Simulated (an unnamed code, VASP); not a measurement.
**Lu: VASP beside the unnamed code**

```
Lu
1.0
     3.17472    0.00000    0.00000
     0.00000    3.17472    0.00000
     0.00000    0.00000    3.17472
Lu
1
Direct
  0.00000 0.00000 0.00000
```

Alike in both runs: functional r2SCAN; k mesh 10 × 10 × 10; occupations fermi-dirac, width 0.1 eV; no spin polarisation.

The unnamed code relaxed the structure, and its values are those at the end. VASP's run is a single point on that final structure, the one shown.

```csv
,VASP,unnamed code
version,VASP 6.6.1,unnamed code
potentials or method,"VASP PAW PBE potentials, release 64 (Lu)","plane waves (500 eV) with PAW, scalar-relativistic"
plane-wave cutoff (eV),520,500
valence electrons in the cell,25,25
```

```csv
,VASP,unnamed code,unnamed code less VASP
pressure (GPa),0.0,0.0,-0.01
```

VASP's potentials were made for PBE, not for r2SCAN. The functional is the same, so the differences come from potentials, cutoffs and numerics.

Neither program's run includes spin-orbit coupling.

Time and hardware:

- unnamed code: 19 s of wall time on 1 thread of an Intel Xeon Platinum 8259CL (Skylake/Cascade Lake), started by `dft run input.yaml --threads 1 --pin off --max-ram 3584MiB --backend cpu --events-out ev --progress --plain --runs-dir out`.

Each run was timed once on a shared host, so it is rough. The unnamed code's time covers its whole relaxation, of 3 steps. The unnamed code was a development build.
